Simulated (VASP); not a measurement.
# Ta16F (a cell with a defect) in VASP: single point with PBE

Aim: the single point of Ta16F (a cell with a defect) with PBE.

Program: VASP 6.6.1. These are calculated values, not measurements. Logs are shortened: lines on timing, memory, paths and dates and some standing lists are left out, and cuts for length are marked.

## Step 1: The cell of the first run

The cell holds a defect, 17 atoms: a = 6.685 Å, b = 6.685 Å, c = 6.685 Å, α = 90.00°, β = 90.00°, γ = 90.00°.

## Step 2: Single point, PBE

INCAR

```
SYSTEM = Ta16F
PREC     = Accurate       ! precision mode
ENCUT    = 640            ! plane-wave cutoff, eV
EDIFF    = 1E-6           ! SCF threshold, eV
ISMEAR   = -1             ! smearing method
SIGMA    = 0.5            ! smearing width, eV
LREAL    = .FALSE.        ! projectors in reciprocal space
LASPH    = .TRUE.         ! aspherical terms in the spheres
NELM     = 300            ! most SCF steps
ALGO     = All            ! electronic algorithm
ISIF     = 2              ! what is computed and relaxed
LWAVE    = .FALSE.        ! write WAVECAR
LCHARG   = .FALSE.        ! write CHGCAR
GGA      = PE             ! functional
NBANDS   = 106            ! bands
GGA_COMPAT= .FALSE.      
ISEARCH  = 1            
KPAR     = 4
```

KPOINTS

```
regular mesh
0
G
  3 3 3
  0 0 0
```

POSCAR

```
Ta16F
1.0
    6.6850385900      0.0000000000      0.0000000000
    0.0000000000      6.6850385900      0.0000000000
    0.0000000000      0.0000000000      6.6850385900
Ta F
16 1
Direct
    0.0067396769     -0.0002540000     -0.0006616267
    0.2491137452      0.2575111537      0.2506836688
    0.0057666084      0.0001065065      0.4995882903
    0.2491477016      0.2577938746      0.7482676327
    0.0025856246      0.5112633164     -0.0002587868
    0.2486681232      0.7604478167      0.2493064143
    0.0140509286      0.5182523561      0.4995007815
    0.2486226486      0.7602724998      0.7499292536
    0.4935981978      0.0011953559     -0.0005735195
    0.7518204917      0.2468738180      0.2088626687
    0.4933045570     -0.0000221390      0.4996134211
    0.7516017944      0.2473343987      0.7898198236
    0.4968657930      0.5109231538     -0.0002282709
    0.7493068189      0.7620166932      0.2486269866
    0.4798039618      0.5227983284      0.4996191054
    0.7493002370      0.7616391336      0.7503703879
    0.7404797943      0.3383848828      0.4990778969
```

Potentials or basis: VASP PAW PBE potentials, release 64 (Ta_pv, F).

On the command line:

```bash
$ cat potpaw_PBE.64/Ta_pv/POTCAR potpaw_PBE.64/F/POTCAR > POTCAR
$ mpirun -np 4 vasp_std > vasp.out
```

OUTCAR:

```text
SYSTEM = Ta16F
   PREC = Accurate
   ENCUT = 640
   EDIFF = 1E-6
   ISMEAR = -1
   LREAL = .FALSE.
   LASPH = .TRUE.
   NELM = 300
   ISIF = 2
   GGA = PE

 ion  position               nearest neighbor table
   1  0.007  1.000  0.999-  10 2.76  12 2.76   8 2.82   6 2.82  14 2.87  16 2.87   2 2.90   4 2.90
                             9 3.25   5 3.27   3 3.34   3 3.34   5 3.42   9 3.43
   2  0.249  0.258  0.251-   7 2.88  15 2.88   3 2.89  11 2.90   5 2.90   1 2.90  13 2.90   9 2.90
                             6 3.32   4 3.33  10 3.34   4 3.36   6 3.36  10 3.37
   3  0.006  0.000  0.500-   6 2.83   8 2.83  14 2.88  16 2.88   2 2.89   4 2.89  10 3.06  12 3.06
                             7 3.22  11 3.26   1 3.34   1 3.34  11 3.43   7 3.46
   4  0.249  0.258  0.748-   7 2.88  15 2.88   3 2.89  11 2.90   5 2.90   1 2.90   9 2.90  13 2.90
                             8 3.33   2 3.33  12 3.34   2 3.36   8 3.36  12 3.37
   5  0.003  0.511  1.000-  10 2.81  12 2.81   6 2.87   8 2.87   2 2.90   4 2.90  14 2.91  16 2.91
                             1 3.27  13 3.30   7 3.34   7 3.35  13 3.38   1 3.42
   6  0.249  0.760  0.249-  15 2.78   7 2.81   1 2.82   3 2.83  11 2.84   9 2.84   5 2.87  13 2.88
                             2 3.32  14 3.34   8 3.34   8 3.35  14 3.35   2 3.36
   7  0.014  0.518  0.500-  17 2.19   6 2.81   8 2.81   4 2.88   2 2.88  16 2.93  14 2.93  15 3.11
                            12 3.18  10 3.18   3 3.22   5 3.34   5 3.35   3 3.46  15 3.57
   8  0.249  0.760  0.750-  15 2.78   7 2.81   1 2.82   3 2.83  11 2.84   9 2.84   5 2.87  13 2.88
                             4 3.33  16 3.34   6 3.34   6 3.35  16 3.35   4 3.36
   9  0.494  0.001  0.999-  10 2.76  12 2.77   8 2.84   6 2.84  14 2.87  16 2.87   2 2.90   4 2.90
                             1 3.25  13 3.28  11 3.34  11 3.34  13 3.41   1 3.43
  10  0.752  0.247  0.209-  17 2.04   1 2.76   9 2.76  12 2.80   5 2.81  13 2.82   3 3.06  11 3.08
                             7 3.18  15 3.24  14 3.25   2 3.34   2 3.37  14 3.45
  11  0.493  1.000  0.500-   6 2.84   8 2.84  14 2.88  16 2.88   4 2.90   2 2.90  12 3.08  10 3.08
                            15 3.19   3 3.26   9 3.34   9 3.34   3 3.43  15 3.50
  12  0.752  0.247  0.790-  17 2.04   1 2.76   9 2.77  10 2.80   5 2.81  13 2.82   3 3.06  11 3.08
                             7 3.18  15 3.23  16 3.26   4 3.34   4 3.37  16 3.45
  13  0.497  0.511  1.000-  10 2.82  12 2.82   6 2.88   8 2.88   2 2.90   4 2.90  14 2.90  16 2.90
                             9 3.28   5 3.30  15 3.34  15 3.35   5 3.38   9 3.41
  14  0.749  0.762  0.249-   9 2.87   1 2.87  11 2.88   3 2.88  13 2.90   5 2.91   7 2.93  15 2.94
                            10 3.25  16 3.33   6 3.34   6 3.35  16 3.35  10 3.45
  15  0.480  0.523  0.500-  17 2.13   8 2.78   6 2.78   4 2.88   2 2.88  16 2.93  14 2.94   7 3.11
                            11 3.19  12 3.23  10 3.24  13 3.34  13 3.35  11 3.50   7 3.57
  16  0.749  0.762  0.750-   9 2.87   1 2.87  11 2.88   3 2.88  13 2.90   5 2.91   7 2.93  15 2.93
                            12 3.26  14 3.33   8 3.34   8 3.35  14 3.35  12 3.45
  17  0.740  0.338  0.499-  10 2.04  12 2.04  15 2.13   7 2.19

  LATTYP: Found a simple cubic cell.
 ALAT       =     6.6850385900

  Lattice vectors:

 A1 = (   6.6850385900,   0.0000000000,   0.0000000000)
 A2 = (   0.0000000000,   6.6850385900,   0.0000000000)
 A3 = (   0.0000000000,   0.0000000000,   6.6850385900)

Analysis of symmetry for initial positions (statically):
=====================================================================
 Subroutine PRICEL returns:
 Original cell was already a primitive cell.

 Routine SETGRP: Setting up the symmetry group for a
 simple cubic supercell.

 Subroutine GETGRP returns: Found  1 space group operations
 (whereof  1 operations were pure point group operations)
 out of a pool of 48 trial point group operations.

The static configuration has the point symmetry C_1 .

Analysis of symmetry for dynamics (positions and initial velocities):
=====================================================================
 Subroutine PRICEL returns:
 Original cell was already a primitive cell.

 Routine SETGRP: Setting up the symmetry group for a
 simple cubic supercell.

 Subroutine GETGRP returns: Found  1 space group operations
 (whereof  1 operations were pure point group operations)
 out of a pool of 48 trial point group operations.

The dynamic configuration has the point symmetry C_1 .

 Subroutine INISYM returns: Found  1 space group operations
 (whereof  1 operations are pure point group operations),
 and found     1 'primitive' translations

----------------------------------------------------------------------------------------

                                     Primitive cell

  volume of cell :     298.7526

  direct lattice vectors                    reciprocal lattice vectors
     6.685038590  0.000000000  0.000000000     0.149587768  0.000000000  0.000000000
     0.000000000  6.685038590  0.000000000     0.000000000  0.149587768  0.000000000
     0.000000000  0.000000000  6.685038590     0.000000000  0.000000000  0.149587768

  length of vectors
[... 66 lines left out ...]

 Following reciprocal coordinates:
            Coordinates               Weight
  0.000000  0.000000  0.000000      1.000000
  0.333333  0.000000  0.000000      2.000000
  0.000000  0.333333  0.000000      2.000000
  0.000000  0.000000  0.333333      2.000000
  0.333333  0.333333  0.000000      2.000000
  0.000000  0.333333  0.333333      2.000000
  0.333333  0.000000  0.333333      2.000000
 -0.333333  0.333333  0.000000      2.000000
 -0.333333  0.000000  0.333333      2.000000
  0.000000 -0.333333  0.333333      2.000000
  0.333333  0.333333  0.333333      2.000000
 -0.333333  0.333333  0.333333      2.000000
 -0.333333 -0.333333  0.333333      2.000000
  0.333333 -0.333333  0.333333      2.000000
   k-points           NKPTS =     14   k-points in BZ     NKDIM =     14   number of bands    NBANDS=    106
   number of dos      NEDOS =    301   number of ions     NIONS =     17
   total plane-waves  NPLWV = 175616
   dimension x,y,z NGX =    56 NGY =   56 NGZ =   56
   dimension x,y,z NGXF=   112 NGYF=  112 NGZF=  112
   ions per type =              16   1
   NGX,Y,Z   is equivalent  to a cutoff of  13.93, 13.93, 13.93 a.u.
   NGXF,Y,Z  is equivalent  to a cutoff of  27.85, 27.85, 27.85 a.u.
 SYSTEM =  Ta16F
   PREC   = accura    normal or accurate (medium, high low for compatibility)
   ISTART =      0    job   : 0-new  1-cont  2-samecut
   ICHARG =      2    charge: 1-file 2-atom 10-const
   ISPIN  =      1    spin polarized calculation?
   LNONCOLLINEAR =      F non collinear calculations
   LSORBIT =      F    spin-orbit coupling
   LASPH  =      T    aspherical Exc in radial PAW
   ENCUT  =  640.0 eV  47.04 Ry    6.86 a.u.  13.79 13.79 13.79*2*pi/ulx,y,z
   NELM   =    300;   NELMIN=  2; NELMDL= -5     # of ELM steps
   EDIFF  = 0.1E-05   stopping-criterion for ELM
   LREAL  =      F    real-space projection
   EDIFFG = 0.1E-04   stopping-criterion for IOM
   NSW    =      0    number of steps for IOM
   IBRION =     -1    ionic relax: 0-MD 1-quasi-New 2-CG
   NFREE  =      0    steps in history (QN), initial steepest desc. (CG)
   ISIF   =      2    stress and relaxation
   ISYM   =      2    0-nonsym 1-usesym 2-fastsym
   POTIM  = 0.5000    time-step for ionic-motion
   TEBEG  =    0.0;   TEEND  =   0.0 temperature during run
   PSTRESS=    0.0 pullay stress
   NELECT =     183.0000    total number of electrons
   NUPDOWN=      -1.0000    fix difference up-down
   EMIN   =  10.00;   EMAX   =-10.00  energy-range for DOS
   EFERMI =   0.00;   METHOD = LEGACY
   ISMEAR =    -1;   SIGMA  =   0.50  broadening in eV -4-tet -1-fermi 0-gaus
   EFERMI_NEDOS =   21; number of points for ismear=-14 and -15
   IALGO  =     58    algorithm
   IMIX   =      4    mixing-type and parameters
     AMIX     =   0.40;   BMIX     =  1.00
     AMIX_MAG =   1.60;   BMIX_MAG =  1.00
  volume/ion in A,a.u.               =      17.57       118.59
  Fermi-wavevector in a.u.,A,eV,Ry     =   1.390341  2.627363 26.300709  1.933048
  Thomas-Fermi vector in A             =   2.514285
   LORBIT       =      0    0 simple, 1 ext, 2 COOP (PROOUT), +10 PAW based schemes
   GGA     = PE    functional components
   LHFCALC =     F    Hartree Fock is set to
   AEXX    =    0.0000 exact exchange contribution
   IVDW    =     0    specifies the selected vdW correction
   LEPSILON=     F    determine dielectric tensor
   LRPA    =     F    only Hartree local field effects (RPA)
 non-spin polarized calculation
  energy-cutoff  :      640.00
  volume of cell :      298.75
 maximum number of plane-waves:     11067
   NGX = 27   NGY = 27   NGZ = 27

 number of electron     182.9999987 magnetization

 Free energy of the ion-electron system (eV)
  ---------------------------------------------------
  ext. energy  EPLUGINS =         0.00000000
  ---------------------------------------------------
  free energy    TOTEN  =      -198.44041713 eV

  energy without entropy =     -185.83601577  energy(sigma->0) =     -192.13821645

 E-fermi :   5.7978     XC(G=0): -12.5307

 val. band max:        5.7957758672   @ k =   0.0000   0.0000   0.3333
 cond. band min:       5.8240802744   @ k =   0.0000   0.3333   0.0000
 fundamental gap:      0.0283044073
 Fermi energy:         5.7978424270

 k-point     1 :       0.0000    0.0000    0.0000
  band No.  band energies     occupation
      1     -29.3681      2.00000
      2     -28.8862      2.00000
      3     -28.8420      2.00000
      4     -28.7869      2.00000
      5     -28.7641      2.00000
      6     -28.7481      2.00000
[... 1473 lines left out ...]
    102       8.0105      0.02365
    103       8.1277      0.01875
 [bands above 103 left out]

------------------------ aborting loop because EDIFF is reached ----------------------------------------

  FORCE on cell =-STRESS in cart. coord.  units (eV):
  Direction    XX          YY          ZZ          XY          YZ          ZX
  --------------------------------------------------------------------------------------
  -------------------------------------------------------------------------------------
  Total       11.1759285     12.6527640     18.5671139     -0.7266399      0.0330361     -0.0115142
  in kB       59.9352666     67.8553716     99.5733752     -3.8968894      0.1771691     -0.0617492
  external PRESSURE =      75.7880045 kB  Pullay stress =       0.0000000 kB

 VOLUME and BASIS-vectors are now :
 -----------------------------------------------------------------------------
  energy-cutoff  :      640.00
  volume of cell :      298.75
      direct lattice vectors                 reciprocal lattice vectors
     6.685038590  0.000000000  0.000000000     0.149587768  0.000000000  0.000000000
     0.000000000  6.685038590  0.000000000     0.000000000  0.149587768  0.000000000
     0.000000000  0.000000000  6.685038590     0.000000000  0.000000000  0.149587768

 POSITION                                       TOTAL-FORCE (eV/Angst)
 -----------------------------------------------------------------------------------
      0.04506      6.68334      6.68062         0.004217      0.013054     -0.003007
      1.66533      1.72147      1.67583         0.004905      0.008909      0.027806
      0.03855      0.00071      3.33977        -0.003723     -0.027375      0.002885
      1.66556      1.72336      5.00220         0.002494     -0.004145     -0.017659
      0.01729      3.41781      6.68331        -0.031226     -0.023370     -0.015053
      1.66236      5.08362      1.66662         0.003736     -0.003899     -0.006072
[... 9 lines left out ...]
      5.00910      5.09159      5.01625        -0.006913      0.019220      0.009213
      4.95014      2.26212      3.33636         0.138160      0.215609      0.028901
 -----------------------------------------------------------------------------------
    total drift:                               -0.001022      0.000424      0.000144

  FREE ENERGIE OF THE ION-ELECTRON SYSTEM (eV)
  ---------------------------------------------------
  free  energy   TOTEN  =      -198.4404171262 eV

  energy  without entropy=     -185.8361872012  energy(sigma->0) =     -192.13830216
```

It took 21 min on 4 MPI ranks of AMD EPYC 7R13 (Zen 3), shared host; peak memory 1.2 GiB.

What came out:

| Item | Value |
| --- | --- |
| Free energy | -198.4404 eV |
| Pressure | 7.6 GPa |
| Largest force | 0.258 eV/Å |
| Band gap on the k mesh | zero (an odd number of electrons rules out a gap without spin polarisation) |

Forces on the atoms (eV/Å):
```
Ta   0.004  0.013 -0.003
Ta   0.005  0.009  0.028
Ta  -0.004 -0.027  0.003
Ta   0.002 -0.004 -0.018
Ta  -0.031 -0.023 -0.015
Ta   0.004 -0.004 -0.006
Ta   0.020 -0.006  0.003
Ta   0.006  0.005  0.002
Ta  -0.015 -0.012 -0.005
Ta  -0.038 -0.063 -0.063
Ta  -0.016 -0.027  0.001
Ta  -0.031 -0.064  0.052
Ta   0.003 -0.006 -0.014
Ta  -0.006  0.002 -0.001
Ta  -0.034 -0.025 -0.003
Ta  -0.007  0.019  0.009
F    0.138  0.216  0.029
```

Stress tensor (GPa, compression positive):
```
 5.99 -0.39 -0.01
-0.39  6.79  0.02
-0.01  0.02  9.96
```

Levels at points of the mesh, in eV from the Fermi level:
```tsv
k point	band 90	band 91	band 92	band 93	band 94	band 95	band 96	band 97	band 98	band 99
(0.00, 0.00, 0.00)	0.49	0.59	0.67	0.77	0.82	0.89	0.90	1.00	1.03	1.14
```

Caveat: so wide a smearing shifts energies and pressures; spin-orbit coupling is left out, which moves the levels of the heavy elements.

The gap in the log of VASP goes by the Fermi energy; the results here count the filled bands.